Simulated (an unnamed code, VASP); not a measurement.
# Nb8N: VASP beside the unnamed code

INCAR

```
PREC = Accurate
ENCUT = 520
EDIFF = 1E-7
ISMEAR = 0
SIGMA = 0.1
LREAL = F
LASPH = T
NELM = 60
ALGO = Normal
ISIF = 2
LWAVE = F
LCHARG = F
GGA = PE
NBANDS = 64
```

The input KPOINTS:

```
regular mesh
0
Gamma
  3 3 6
```

Contents of POSCAR:

```
Nb8N
1.0
    7.7028506800      0.0000000000      0.0000000000
   -3.8514253400      6.6708643700      0.0000000000
    0.0000000000      0.0000000000      3.1556009200
Nb N
8 1
Direct
    0.6135000000      0.0000000000      0.5000000000
    0.3865000000      0.3865000000      0.5000000000
    0.0000000000      0.6135000000      0.5000000000
    0.3333333300      0.6666666700      0.0000000000
    0.6666666700      0.3333333300      0.0000000000
    0.2770000100      0.0000000000      0.0000000000
    0.7229999900      0.7229999900      0.0000000000
    0.0000000000      0.2770000100      0.0000000000
    0.0000000000      0.0000000000      0.5000000000
```

Input for the unnamed code:

```yaml
crystal:
  lattice:
    - [7.70285068, 0.0, 0.0]
    - [-3.85142534, 6.67086437, 0.0]
    - [0.0, 0.0, 3.15560092]
  atoms:
    - { symbol: Nb, position: [0.6135, 0.0, 0.5] }
    - { symbol: Nb, position: [0.3865, 0.3865, 0.5] }
    - { symbol: Nb, position: [0.0, 0.6135, 0.5] }
    - { symbol: Nb, position: [0.33333333, 0.66666667, 0.0] }
    - { symbol: Nb, position: [0.66666667, 0.33333333, 0.0] }
    - { symbol: Nb, position: [0.27700001, 0.0, 0.0] }
    - { symbol: Nb, position: [0.72299999, 0.72299999, 0.0] }
    - { symbol: Nb, position: [0.0, 0.27700001, 0.0] }
    - { symbol: "N", position: [0.0, 0.0, 0.5] }
basis:
  ecutwfc: 420
kpoints:
  mp_grid: { grid: [3, 3, 6] }
hamiltonian:
  xc: pbe
scf:
  occupations: { method: gaussian, width: 0.1 }
  lower_state_search: "off"
output:
  forces: true
  stress: true
  eigenvalues: true
```

Change from the starting cell: species swapped into the Lu8Te type (P-62m, No. 189).

Alike in both runs: task single point; functional PBE; k mesh 3 × 3 × 6; occupations gaussian, width 0.1 eV; no spin polarisation.

```csv
,VASP,unnamed code
version,VASP 6.6.1,unnamed code
potentials or method,"VASP PAW PBE potentials, release 64 (Nb_sv, N)","scalar-relativistic, plane waves, PAW"
plane-wave cutoff (eV),520,420
valence electrons in the cell,109,109
```

The unnamed code gave:

| Item | Value |
| --- | --- |
| gap on the k mesh at the Fermi level (eV) | none |
| pressure (GPa) | -8.2 |
| traceless stress, the component that is largest in VASP (GPa) | 3.73 |
| rms of the force components (eV/Å) | 0.995 |

What did VASP give for the same quantities?

gap on the k mesh at the Fermi level (eV): none; pressure (GPa): -8.5; traceless stress, the component that is largest in VASP (GPa): 3.73; rms of the force components (eV/Å): 0.992.

Atom by atom the forces differ by 0.003 eV/Å (rms over components). A gap of «none» marks a metal or a gap that the smearing closes. With one functional, cell and mesh, what is left measures potentials, basis and numerics.

Cost of the runs:

|  | VASP | unnamed code |
| --- | --- | --- |
| wall time | not given | 16 s |
| run on | 1 core | 1 thread |
| processor | Intel Xeon Platinum 8375C (Ice Lake) | Intel Xeon at 2.5 GHz (Skylake/Cascade Lake) |
| launch command | `mpirun -np 1 vasp_std > vasp.out` | `dft run input.yaml --threads 1 --pin off --max-ram 2560MiB --backend cpu --events-out ev --progress --plain --runs-dir out` |

Each time is that of a single run on a shared host, so it is rough. A run may also have computed things that aren't shown. The unnamed code was a development build.
